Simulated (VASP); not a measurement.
The system is AlP.

```xyz
2
Lattice="0.0000 2.6887 2.6887 2.6887 0.0000 2.6887 2.6887 2.6887 0.0000" Properties=species:S:1:pos:R:3 pbc="T T T"
P     4.0330    4.0330    4.0330
Al    0.0000    0.0000    0.0000
```

Program: VASP 6.6.1. Alike in all runs: task single point; no spin polarisation; cell as given; k mesh 8 × 8 × 8; cutoff (eV) 500; smearing fermi-dirac 0.05 eV.

**Question.** Order these runs on this cell by their pressure, lowest first.
A. level PBEsol; potentials or basis VASP PAW PBE potentials, release 64 (P, Al)
B. level LDA; potentials or basis VASP PAW LDA potentials, release 64 (P, Al)
C. level PBE; potentials or basis VASP PAW PBE potentials, release 64 (P, Al)

**Answer.** B (3.1 GPa), A (5.0 GPa), C (6.8 GPa).

Caveats: the PAW data sets were made with another functional, which shifts forces and pressure a little (some runs).

Cost: 3 timed runs behind this (inputs of 2 atoms) took 8 to 19 s of wall time each, on one MPI rank of Intel Xeon 8259CL or Intel Xeon Platinum 8375C (Ice Lake). The hosts were shared with other jobs.
